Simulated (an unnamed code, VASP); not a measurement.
## One calculation of Be3CdTe4, two programs

Contents of INCAR:

```
SYSTEM = Be3CdTe4
PREC     = Accurate       ! precision mode
ENCUT    = 600            ! plane-wave cutoff, eV
EDIFF    = 1E-6           ! SCF threshold, eV
ISMEAR   = 0              ! smearing method
SIGMA    = 0.2            ! smearing width, eV
LREAL    = .False.        ! projectors in reciprocal space
LASPH    = .True.         ! aspherical terms in the spheres
NELM     = 80             ! most SCF steps
ALGO     = Normal         ! electronic algorithm
ISIF     = 3              ! what is computed and relaxed
LWAVE    = .False.        ! write WAVECAR
LCHARG   = .False.        ! write CHGCAR
GGA      = PE             ! functional
IBRION   = 2              ! ionic algorithm
NSW      = 36             ! ionic steps
EDIFFG   = -0.08          ! ionic threshold
```

File KPOINTS:

```
Automatic mesh
0
Gamma
  4 4 4
  0 0 0
```

File POSCAR:

```
Be3CdTe4
1.0
   -2.8043272400      2.8043272400      5.6003218300
    2.8043272400     -2.8043272400      5.6003218300
    2.8043272400      2.8043272400     -5.6003218300
Be Cd Te
3 1 4
Direct
    0.5000000000      0.5000000000      0.0000000000
    0.7500000000      0.2500000000      0.5000000000
    0.2500000000      0.7500000000      0.5000000000
    0.0000000000      0.0000000000      0.0000000000
    0.3869999900      0.3869999900      0.5099999900
    0.6130000100      0.1230000000      0.0000000000
    0.8770000000      0.8770000000      0.4900000100
    0.1230000000      0.6130000100      0.0000000000
```

Input for the unnamed code:

```yaml
crystal:
  lattice:
    - [-2.80432724, 2.80432724, 5.60032183]
    - [2.80432724, -2.80432724, 5.60032183]
    - [2.80432724, 2.80432724, -5.60032183]
  atoms:
    - { symbol: Be, position: [0.5, 0.5, 0.0] }
    - { symbol: Be, position: [0.75, 0.25, 0.5] }
    - { symbol: Be, position: [0.25, 0.75, 0.5] }
    - { symbol: Cd, position: [0.0, 0.0, 0.0] }
    - { symbol: Te, position: [0.38699999, 0.38699999, 0.50999999] }
    - { symbol: Te, position: [0.61300001, 0.123, 0.0] }
    - { symbol: Te, position: [0.877, 0.877, 0.49000001] }
    - { symbol: Te, position: [0.123, 0.61300001, 0.0] }
basis:
  ecutwfc: 420
kpoints:
  mp_grid: { grid: [4, 4, 4] }
hamiltonian:
  xc: pbe
scf:
  occupations: { method: gaussian, width: 0.2 }
  lower_state_search: "off"
output:
  forces: true
  stress: true
  eigenvalues: true
relax:
  adjacent_minimum: "off"
  f_tol: 0.08
  max_steps: 16
  cell: { stress_tol: 0.8 }
```

Change from the starting cell: species swapped into the Cu3SbS4 type (I-42m, No. 121).

Alike in both runs: task relaxation of cell and atoms; functional PBE; k mesh 4 × 4 × 4; occupations gaussian, width 0.2 eV; no spin polarisation.

```csv
,VASP,unnamed code
version,VASP 6.6.1,unnamed code
potentials or method,"VASP PAW PBE potentials, release 64 (Be, Cd, Te), cutoff 600 eV","scalar-relativistic, plane waves, PAW"
valence electrons in the cell,42,90
```

|  | VASP | unnamed code | unnamed code less VASP |
| --- | --- | --- | --- |
| gap on the k mesh at the Fermi level, each at its own relaxed structure (eV) | 2.02 | 2.06 | +0.043 |
| relaxed volume (Å³/atom) | 25.74 | 25.55 | -0.187 |
| relaxed cell length with the largest relative difference (Å) | 7.217 | 7.189 | -0.0285 |

VASP's potentials hold 42 valence electrons a cell and the unnamed code's 90, so a difference there can come from the potentials and not from the codes.

Neither program's run includes spin-orbit coupling. Noted on VASP's run: the volume moved by over 15 %.

Run times:

- unnamed code: 51 s of wall time on 1 thread of an Intel Xeon at 2.7 GHz, started by `dft run input.yaml --threads 1 --pin off --max-ram 2560MiB --backend cpu --events-out ev --progress --plain --runs-dir out`.

Each time is that of a single run on a host shared with other jobs, which can slow it. The unnamed code's time covers its whole relaxation, of 5 steps. The unnamed code was a development build. These times show the scale of the cost.
